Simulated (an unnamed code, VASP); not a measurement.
GaN: VASP beside the unnamed code

```xyz
2
Lattice="0.0000 2.1352 2.1352 2.1352 0.0000 2.1352 2.1352 2.1352 0.0000" Properties=species:S:1:pos:R:3 pbc="T T T"
Ga    0.0000   -0.2250    0.0000
N     2.1352    2.1352    2.1352
```

Alike in both runs: task single point; functional r2SCAN; k mesh 12 × 12 × 12; occupations gaussian, width 0.05 eV; no spin polarisation.

|  | VASP | unnamed code |
| --- | --- | --- |
| version | VASP 6.6.1 | unnamed code |
| potentials or method | VASP PAW PBE potentials, release 64 (Ga_d, N_h) | scalar-relativistic, plane waves, PAW |
| plane-wave cutoff (eV) | 1460 | 500 |
| valence electrons in the cell | 18 | 18 |

```tsv
	VASP	unnamed code	unnamed code less VASP
gap on the k mesh at the Fermi level (eV)	0.91	0.93	+0.023
least direct gap on the mesh (eV)	2.78	2.76	-0.020
pressure (GPa)	-1.5	-2.4	-0.95
traceless stress, the component that is largest in VASP (GPa)	15.35	15.03	-0.321
rms of the force components (eV/Å)	0.585	0.552	-0.0324
```

VASP's potentials were made for PBE, not for r2SCAN. Atom by atom the forces differ by 0.032 eV/Å (rms over components).

How long it took:

- unnamed code: 10 s of wall time on 1 thread of an Intel Xeon at 2.7 GHz, started by `dft run input.yaml --threads 1 --pin off --max-ram 2560MiB --backend cpu --events-out ev --progress --plain --runs-dir out`.

Each run was timed once on a host shared with other jobs, which can slow it. A time includes anything else that the run computed. The unnamed code was a development build. These times show the scale of the cost.
